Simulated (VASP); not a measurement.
SiC5, 12 atoms in the cell. The typed cell holds 12 atoms: a = 3.266 Å, b = 5.454 Å, c = 9.658 Å, α = 93.74°, β = 89.61°, γ = 73.55°. 

| Quantity | Value |
| --- | --- |
| Program | VASP 6.6.1 |
| Task | single point |
| Functional | PBE |
| Potentials or basis | VASP PAW PBE potentials, release 64 (Si, C_h) |
| Cutoff | 1300 eV |
| k mesh | 4 × 4 × 2 |
| Occupations | gaussian, width 0.1 eV |
| Spin | no spin polarisation |
| Dipole correction | no |
| Further INCAR settings | ALGO = Normal; EDIFF = 1e-06; NBANDS = 36 |

Potentials or basis: VASP PAW PBE potentials, release 64 (Si, C_h).

Run with:

```bash
$ cat potpaw_PBE.64/Si/POTCAR potpaw_PBE.64/C_h/POTCAR > POTCAR
$ mpirun -np 1 vasp_std > vasp.out
```

Hardware: 1 thread of Intel(R) Xeon(R) Platinum 8259CL CPU @ 2.50GHz (Skylake/Cascade Lake), on a shared host.

**Question.** Estimate the wall time of this run.

**Answer.** Wall time 10 min on 1 thread of Intel(R) Xeon(R) Platinum 8259CL CPU @ 2.50GHz (Skylake/Cascade Lake), with other jobs on the host, peak memory 0.82 GiB. Counts: scf iterations 16, k points 20.
